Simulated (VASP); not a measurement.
# Al (P6/mmm) in VASP: a series of runs

The runs below take Al through single point, with PBEsol.

All numbers are computed with VASP 6.6.1; they aren't measurements. Logs are shortened: lines on timing, memory, paths and dates and some standing lists are left out, and cuts for length are marked.

## (1) The cell of the first run

Symmetry: P6/mmm, No. 191, hexagonal system. The conventional cell has a = 4.554 Å, b = 4.554 Å, c = 2.813 Å, α = 90.00°, β = 90.00°, γ = 120.00°. Al (site symmetry 6/mmm) has 14 Al at 2.81 to 2.98 Å within 3.7 Å. Al (site symmetry -6m2) has 11 Al at 2.63 to 2.98 Å within 3.5 Å.

## (2) Single point, PBEsol

Input file INCAR:

```
PREC = Accurate ; ENCUT = 520
EDIFF = 1E-6 ; ISMEAR = -1
SIGMA = 0.1 ; LREAL = False
LASPH = True ; NELM = 100
ALGO = Normal ; ISIF = 2
LWAVE = False ; LCHARG = True
GGA = PS ; LELF = True
LVHAR = True ; NBANDS = 12
```

Input file KPOINTS:

```
Automatic mesh
0
Gamma
  8 8 11
```

Input file POSCAR:

```
Al
1.0
    4.5542136913      0.0000000000      0.0000000000
   -2.2771068457      3.9440647509      0.0000000000
    0.0000000000      0.0000000000      2.8127800816
Al
3
Direct
    0.0000000000      1.0000000000      0.0000000000
    0.3333333333      0.6666666667      0.5000000000
    0.6666666667      0.3333333333      0.5000000000
```

Potentials or basis: VASP PAW PBE potentials, release 64 (Al).

On the command line:

```
$ cat potpaw_PBE.64/Al/POTCAR > POTCAR
$ mpirun -np 1 vasp_std > vasp.out
```

OUTCAR:

```text
PREC = Accurate
   ENCUT = 520
   EDIFF = 1E-6
   ISMEAR = -1
   LREAL = False
   LASPH = True
   NELM = 100
   ISIF = 2
   GGA = PS

 ion  position               nearest neighbor table
   1  0.000  0.000  0.000-   2 2.98   3 2.98   2 2.98   3 2.98   3 2.98   3 2.98   2 2.98   2 2.98
                             3 2.98   3 2.98   2 2.98   2 2.98
   2  0.333  0.667  0.500-   3 2.63   3 2.63   3 2.63   1 2.98   1 2.98   1 2.98   1 2.98   1 2.98
                             1 2.98
   3  0.667  0.333  0.500-   2 2.63   2 2.63   2 2.63   1 2.98   1 2.98   1 2.98   1 2.98   1 2.98
                             1 2.98

  LATTYP: Found a hexagonal cell.
 ALAT       =     4.5542136913
 C/A-ratio  =     0.6176214539

  Lattice vectors:

 A1 = (   4.5542136913,   0.0000000000,   0.0000000000)
 A2 = (  -2.2771068457,   3.9440647509,   0.0000000000)
 A3 = (   0.0000000000,   0.0000000000,   2.8127800816)

Analysis of symmetry for initial positions (statically):
=====================================================================
 Subroutine PRICEL returns:
 Original cell was already a primitive cell.

 Routine SETGRP: Setting up the symmetry group for a
 hexagonal supercell.

 Subroutine GETGRP returns: Found 24 space group operations
 (whereof 24 operations were pure point group operations)
 out of a pool of 24 trial point group operations.

The static configuration has the point symmetry D_6h.

Analysis of symmetry for dynamics (positions and initial velocities):
=====================================================================
 Subroutine PRICEL returns:
 Original cell was already a primitive cell.

 Routine SETGRP: Setting up the symmetry group for a
 hexagonal supercell.

 Subroutine GETGRP returns: Found 24 space group operations
 (whereof 24 operations were pure point group operations)
 out of a pool of 24 trial point group operations.

The dynamic configuration has the point symmetry D_6h.

 Subroutine INISYM returns: Found 24 space group operations
 (whereof 24 operations are pure point group operations),
 and found     1 'primitive' translations

----------------------------------------------------------------------------------------

                                     Primitive cell

  volume of cell :      50.5235

  direct lattice vectors                    reciprocal lattice vectors
     4.554213691  0.000000000  0.000000000     0.219576873  0.126772767  0.000000000
    -2.277106846  3.944064751  0.000000000     0.000000000  0.253545533  0.000000000
     0.000000000  0.000000000  2.812780082     0.000000000  0.000000000  0.355520151

[... 92 lines left out ...]
   ISYM   =      2    0-nonsym 1-usesym 2-fastsym
   POTIM  = 0.5000    time-step for ionic-motion
   TEBEG  =    0.0;   TEEND  =   0.0 temperature during run
   PSTRESS=    0.0 pullay stress
   NELECT =       9.0000    total number of electrons
   NUPDOWN=      -1.0000    fix difference up-down
   EMIN   =  10.00;   EMAX   =-10.00  energy-range for DOS
   EFERMI =   0.00;   METHOD = LEGACY
   ISMEAR =    -1;   SIGMA  =   0.10  broadening in eV -4-tet -1-fermi 0-gaus
   EFERMI_NEDOS =   21; number of points for ismear=-14 and -15
   IALGO  =     38    algorithm
   IMIX   =      4    mixing-type and parameters
     AMIX     =   0.40;   BMIX     =  1.00
     AMIX_MAG =   1.60;   BMIX_MAG =  1.00
  volume/ion in A,a.u.               =      16.84       113.65
  Fermi-wavevector in a.u.,A,eV,Ry     =   0.921138  1.740698 11.544473  0.848495
  Thomas-Fermi vector in A             =   2.046521
   LORBIT       =      0    0 simple, 1 ext, 2 COOP (PROOUT), +10 PAW based schemes
   GGA     = PS    functional components
   LHFCALC =     F    Hartree Fock is set to
   AEXX    =    0.0000 exact exchange contribution
   IVDW    =     0    specifies the selected vdW correction
   LEPSILON=     F    determine dielectric tensor
   LRPA    =     F    only Hartree local field effects (RPA)
 non-spin polarized calculation
  energy-cutoff  :      520.00
  volume of cell :       50.52
 maximum number of plane-waves:      1402
 NGX is ok and might be reduce to    36
   NGX = 17   NGY = 17   NGZ = 11

 number of electron       9.0000000 magnetization

 Free energy of the ion-electron system (eV)
  ---------------------------------------------------
  ext. energy  EPLUGINS =         0.00000000
  ---------------------------------------------------
  free energy    TOTEN  =       -11.92531819 eV

  energy without entropy =      -11.87615733  energy(sigma->0) =      -11.90073776

 E-fermi :   7.7408     XC(G=0): -10.1797

 val. band max:        7.7366211897   @ k =   0.2500   0.2500   0.0909
 cond. band min:       7.7443477142   @ k =   0.1250  -0.0000   0.0909
 fundamental gap:      0.0077265246
 Fermi energy:         7.7408228362

 k-point     1 :       0.0000    0.0000    0.0000
  band No.  band energies     occupation
      1      -3.2590      2.00000
      2       5.6535      2.00000
      3       5.6535      2.00000
      4       5.7476      2.00000
      5       5.7476      2.00000
      6       6.5302      1.99999
      7       6.6429      1.99997
      8      14.0819      0.00000
      9      15.0324      0.00000
     10      21.2893      0.00000
     11      21.5612      0.00000
     12      21.5671      0.00000
[... 331 lines left out ...]
 k-point    24 :       0.3750   -0.0000    0.1818
  band No.  band energies     occupation
      1      -1.3170      2.00000
      2       1.0110      2.00000
      3       4.2012      2.00000
      4       4.6955      2.00000
      5      10.0010      0.00000
      6      10.7988      0.00000
      7      11.2280      0.00000
      8      12.3243      0.00000
      9      14.4526      0.00000
     10      14.8011      0.00000
     11      15.2666      0.00000
     12      15.9387      0.00000

 [... further k-points ...]
[... 5 lines left out ...]
  --------------------------------------------------------------------------------------
  -------------------------------------------------------------------------------------
  Total        0.0258441      0.0258441      0.0329197     -0.0000000     -0.0000000      0.0000000
  in kB        0.8195558      0.8195558      1.0439349     -0.0000000     -0.0000000      0.0000000
  external PRESSURE =       0.8943488 kB  Pullay stress =       0.0000000 kB

 VOLUME and BASIS-vectors are now :
 -----------------------------------------------------------------------------
  energy-cutoff  :      520.00
  volume of cell :       50.52
      direct lattice vectors                 reciprocal lattice vectors
     4.554213691  0.000000000  0.000000000     0.219576873  0.126772767  0.000000000
    -2.277106846  3.944064751  0.000000000     0.000000000  0.253545533  0.000000000
     0.000000000  0.000000000  2.812780082     0.000000000  0.000000000  0.355520151

 POSITION                                       TOTAL-FORCE (eV/Angst)
 -----------------------------------------------------------------------------------
      0.00000      0.00000      0.00000         0.000000      0.000000      0.000000
     -0.00000      2.62938      1.40639        -0.000000      0.000000     -0.000000
      2.27711      1.31469      1.40639         0.000000     -0.000000      0.000000
 -----------------------------------------------------------------------------------
    total drift:                               -0.000000     -0.000000     -0.000000

  FREE ENERGIE OF THE ION-ELECTRON SYSTEM (eV)
  ---------------------------------------------------
  free  energy   TOTEN  =       -11.9253181851 eV

  energy  without entropy=      -11.8761573350  energy(sigma->0) =      -11.90073776
```

OSZICAR:

```text
N       E                     dE             d eps       ncg     rms          rms(c)
DAV:   1     0.236359549021E+01    0.23636E+01   -0.30009E+03  1448   0.534E+02
DAV:   2    -0.116042138658E+02   -0.13968E+02   -0.13283E+02  1808   0.759E+01
DAV:   3    -0.120168808599E+02   -0.41267E+00   -0.40857E+00  1864   0.104E+01
DAV:   4    -0.120194324242E+02   -0.25516E-02   -0.25510E-02  1660   0.104E+00
DAV:   5    -0.120194604356E+02   -0.28011E-04   -0.28010E-04  1832   0.111E-01    0.233E+00
DAV:   6    -0.119607079373E+02    0.58752E-01   -0.17525E-02  1700   0.544E-01    0.134E+00
DAV:   7    -0.119258612951E+02    0.34847E-01   -0.26176E-02  1692   0.698E-01    0.229E-01
DAV:   8    -0.119253834548E+02    0.47784E-03   -0.12372E-03  1720   0.169E-01    0.134E-01
DAV:   9    -0.119253175673E+02    0.65887E-04   -0.79941E-05  1756   0.451E-02    0.428E-02
DAV:  10    -0.119253181851E+02   -0.61778E-06   -0.41563E-06  1740   0.106E-02
   1 F= -.11925318E+02 E0= -.11900738E+02  d E =-.491609E-01
```

Run time: 27 s. Hardware: 1 thread of Intel Xeon Platinum 8259CL at 2.50GHz (Skylake/Cascade Lake), shared host; peak memory 0.18 GiB.

Results:

| Item | Value |
| --- | --- |
| Free energy | -11.9253 eV |
| Pressure | 0.1 GPa |

Caveat: the PAW data sets were made with another functional, which shifts forces and pressure a little.

## (3) Single point, PBEsol (volume scaled by 0.88)

Input file INCAR:

```
PREC = Accurate
ENCUT = 520
EDIFF = 1E-6
ISMEAR = -1
SIGMA = 0.1
LREAL = F
LASPH = T
NELM = 100
ALGO = Normal
ISIF = 2
LWAVE = F
LCHARG = T
GGA = PS
LELF = T
LVHAR = T
NBANDS = 12
```

Input file KPOINTS:

```
Automatic mesh
0
Gamma
  9 9 13
```

Input file POSCAR:

```
Al
1.0
    4.3642299828      0.0000000000      0.0000000000
   -2.1821149914      3.7795340330      0.0000000000
    0.0000000000      0.0000000000      2.6954420673
Al
3
Direct
    0.0000000000      1.0000000000      0.0000000000
    0.3333333333      0.6666666667      0.5000000000
    0.6666666667      0.3333333333      0.5000000000
```

Potentials or basis: VASP PAW PBE potentials, release 64 (Al).

On the command line:

```
$ cat potpaw_PBE.64/Al/POTCAR > POTCAR
$ mpirun -np 1 vasp_std > vasp.out
```

Run time: 26 s. Hardware: 1 thread of Intel Xeon Platinum 8259CL at 2.50GHz (Skylake/Cascade Lake), shared host; peak memory 0.16 GiB.

It converged, with:

* Free energy: -11.7198 eV
* Pressure: 12.2 GPa

Stress tensor (GPa, compression positive):
```
13.58  0.00  0.00
 0.00 13.58  0.00
 0.00  0.00  9.47
```

Levels at points of the mesh, in eV from the Fermi level:
```tsv
k point	band 1	band 2	band 3	band 4	band 5	band 6	band 7	band 8	band 9
(0.00, 0.00, 0.00)	-11.90	-2.39	-2.39	-2.31	-2.31	-0.93	-0.79	7.04	7.88
```

Caveat: the PAW data sets were made with another functional, which shifts forces and pressure a little.

## (4) Single point, PBEsol (volume scaled by 0.92)

Input file INCAR:

```
SYSTEM = Al
  PREC = Accurate
  ENCUT = 520
  EDIFF = 1E-7
  ISMEAR = -1
  SIGMA = 0.1
  LREAL = .False.
  LASPH = .True.
  NELM = 60
  ALGO = Normal
  ISIF = 2
  LWAVE = .False.
  LCHARG = .True.
  GGA = PS
  LELF = .True.
  LVHAR = .True.
  NBANDS = 12
```

Input file KPOINTS:

```
Automatic mesh
0
Gamma
  9 9 13
  0 0 0
```

Input file POSCAR:

```
Al
1.0
    4.4293773484      0.0000000000      0.0000000000
   -2.2146886742      3.8359533066      0.0000000000
    0.0000000000      0.0000000000      2.7356784779
Al
3
Direct
    0.0000000000      1.0000000000      0.0000000000
    0.3333333333      0.6666666667      0.5000000000
    0.6666666667      0.3333333333      0.5000000000
```

On the command line:

```
$ cat potpaw_PBE.64/Al/POTCAR > POTCAR
$ mpirun -np 1 vasp_std > vasp.out
```

It took 35 s on 1 thread of Intel Xeon Platinum 8259CL at 2.50GHz (Skylake/Cascade Lake), shared host; peak memory 0.17 GiB.

Results (log left out):

| Quantity | Value |
| --- | --- |
| Free energy | -11.8414 eV |
| Pressure | 7.2 GPa |

Stress tensor (GPa, compression positive):
```
8.46 0.00 0.00
0.00 8.46 0.00
0.00 0.00 4.79
```

Levels at points of the mesh, in eV from the Fermi level:
```csv
k point,band 1,band 2,band 3,band 4,band 5,band 6,band 7,band 8
"(0.00, 0.00, 0.00)",-11.57,-2.28,-2.28,-2.19,-2.19,-1.02,-0.89,6.80
```

Caveat: the PAW data sets were made with another functional, which shifts forces and pressure a little.

## (5) Overview

```csv
cell,k mesh,gap on the mesh (eV),pressure (GPa)
"a = 4.554, b = 4.554, c = 2.813 Å, angles 90.0, 90.0, 120.0°, 3 atoms",8 × 8 × 11,none,0.1
"a = 4.364, b = 4.364, c = 2.695 Å, angles 90.0, 90.0, 120.0°, 3 atoms",9 × 9 × 13,none,12.2
"a = 4.429, b = 4.429, c = 2.736 Å, angles 90.0, 90.0, 120.0°, 3 atoms",9 × 9 × 13,none,7.2
```

Alike in all rows: task single point; level PBEsol; potentials or basis VASP PAW PBE potentials, release 64 (Al); no spin polarisation; cutoff (eV) 520; smearing fermi-dirac 0.1 eV.

Caveats: the PAW data sets were made with another functional, which shifts forces and pressure a little.

Total energies depend on the potentials used, so only differences within one code and one set of settings carry meaning.
